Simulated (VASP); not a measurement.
Input of a VASP 6.6.1 run:

File INCAR:

```
SYSTEM = Te2Mo
  ALGO = Normal
  EDIFF = 1E-6
  ENCUT = 500
  GGA = PE
  GGA_COMPAT = .FALSE.
  ISIF = 2
  ISMEAR = 0
  LASPH = .TRUE.
  LCHARG = .FALSE.
  LREAL = .FALSE.
  LWAVE = .FALSE.
  NBANDS = 20
  NELM = 120
  PREC = Accurate
  SIGMA = 0.1
```

File KPOINTS:

```
k-points
0
G
  4 4 4
  0 0 0
```

Contents of POSCAR:

```
Te2Mo
1.0
    0.0000000000      3.5719512200      3.5719512200
    3.5719512200      0.0000000000      3.5719512200
    3.5719512200      3.5719512200      0.0000000000
Te Mo
2 1
Direct
    0.2500000000      0.2500000000      0.2500000000
    0.7500000000      0.7500000000      0.7500000000
    0.0000000000      0.0000000000      0.0000000000
```

Potentials or basis: VASP PAW PBE potentials, release 64 (Te, Mo_sv).

Launch:

```console
$ cat potpaw_PBE.64/Te/POTCAR potpaw_PBE.64/Mo_sv/POTCAR > POTCAR
$ mpirun -np 1 vasp_std > vasp.out
```

(1) Estimate the pressure.

(2) Predict the band gap on the k mesh.

## Answers

(1) -11.4 GPa.

(2) zero (band 13 reaches 6.23 eV, above the bottom of band 14 at 5.80 eV).

Caveat: the k points lie up to 0.38 Å⁻¹ apart; spin-orbit coupling is left out, which moves the levels of the heavy elements.

Cost: the PBE single point behind this (3 atoms in its input) took 24 s on one MPI rank of Intel Xeon Platinum 8488C (Sapphire Rapids). The host was shared with other jobs.
